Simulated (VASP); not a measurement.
A run of VASP 6.6.1 is set up as follows.

Contents of INCAR:

```
SYSTEM = OsIBr
PREC = Accurate ; ENCUT = 500
EDIFF = 1E-7 ; ISMEAR = -1
SIGMA = 0.02 ; LREAL = .False.
LASPH = .True. ; NELM = 120
ALGO = Normal ; ISIF = 3
LWAVE = .False. ; LCHARG = .False.
LDIPOL = .True. ; IDIPOL = 3
DIPOL = 0.5 0.5 0.291 ; IBRION = 2
NSW = 80 ; EDIFFG = -0.005
GGA_COMPAT = .False. ; NELMIN = 4
NELMDL = -8 ; LATTICE_CONSTRAINTS = .TRUE. .TRUE. .FALSE.
```

File KPOINTS:

```
regular mesh
0
Gamma
  12 12 1
  0 0 0
```

Contents of POSCAR:

```
OsIBr
1.0
    3.7768535928      0.0000000000      0.0000000000
   -1.8884267964      3.2708511578      0.0000000000
    0.0000000000      0.0000000000     30.9119133568
Os Br I
1 1 1
Direct
    0.3333333333      0.6666666667      0.2844594817
    0.6666666667      0.3333333333      0.3470493565
    0.6666666667      0.3333333333      0.2419408150
```

Potentials or basis: VASP PAW LDA potentials, release 64 (Os, Br, I).

Command:

```console
$ cat potpaw_LDA.64/Os/POTCAR potpaw_LDA.64/Br/POTCAR potpaw_LDA.64/I/POTCAR > POTCAR
$ mpirun -np 1 vasp_std > vasp.out
```

(1) What does it give for the space group after relaxing (to 0.1 Å)?

(2) Predict the band gap on the k mesh.

(3) What does it give for the relaxed cell?

Answers

(1) P3m1 (No. 156).

(2) 0.56 eV (least direct gap 0.73 eV).

(3) a = 3.689 Å, b = 3.689 Å, c = 30.912 Å, α = 90.00°, β = 90.00°, γ = 120.00°.

Caveat: the relaxation moved the vacuum too, so the length across it says nothing of the material; spin-orbit coupling is left out, which moves the levels of the heavy elements.

Run time: the LDA cell relaxation behind this (3 atoms in its input) took 14 min of wall time on one MPI rank of Intel Xeon Platinum 8488C (Sapphire Rapids). The host was shared with other jobs.
